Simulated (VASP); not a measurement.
A run of VASP 6.6.1:

Contents of INCAR:

```
PREC = Accurate ; ENCUT = 520
EDIFF = 1E-6 ; ISMEAR = 0
SIGMA = 0.05 ; LREAL = Auto
LASPH = True ; NELM = 150
ALGO = Normal ; ISIF = 2
LWAVE = False ; LCHARG = False
ISPIN = 2 ; MAGMOM = 0 0 0 0 0 0 0 0 0 0 0 0 0 0 0 0 1
LORBIT = 11 ; LMAXMIX = 4
GGA = PE ; NBANDS = 56
```

The input KPOINTS:

```
Automatic mesh
0
Gamma
  2 2 2
```

POSCAR

```
Si16Au
1.0
    0.0000000000      5.4300000000      5.4300000000
    5.4300000000      0.0000000000      5.4300000000
    5.4300000000      5.4300000000      0.0000000000
Si Au
16 1
Direct
   -0.0449535438      0.0143643529      0.0163954876
    0.1293956730      0.1087076009      0.1078775737
    0.0176254496     -0.0361500387      0.5091553420
    0.1266669142      0.1092479282      0.6553732987
    0.0192094050      0.5088330978     -0.0370245640
    0.1291438886      0.6541196873      0.1082405221
    0.0172611807      0.5094060870      0.5095617265
    0.1909375935      0.6033232241      0.6024436109
    0.5004113116     -0.0062473178     -0.0047200685
    0.5846096128      0.1377978054      0.1400053065
    0.4974850259     -0.0052784331      0.5132126344
    0.6463883078      0.1065258635      0.6237550419
    0.5002154863      0.5107305457     -0.0045196078
    0.6484635466      0.6225689911      0.1065795899
    0.5613153059      0.4794478441      0.4798463785
    0.6460880866      0.6234996513      0.6239706391
    0.0745752356      0.3085100201      0.3084858784
```

Potentials or basis: VASP PAW PBE potentials, release 64 (Si, Au).

The run is started by

```console
$ cat potpaw_PBE.64/Si/POTCAR potpaw_PBE.64/Au/POTCAR > POTCAR
$ mpirun -np 1 vasp_std > vasp.out
```

Hardware: 1 thread of Intel(R) Xeon(R) Platinum 8488C (Sapphire Rapids) (shared host).

Problem. Estimate the wall time of this run.

Solution. Wall time 6.2 min on 1 thread of Intel(R) Xeon(R) Platinum 8488C (Sapphire Rapids) (shared host), peak memory 0.72 GiB. Counts: scf iterations 16, k points 8.
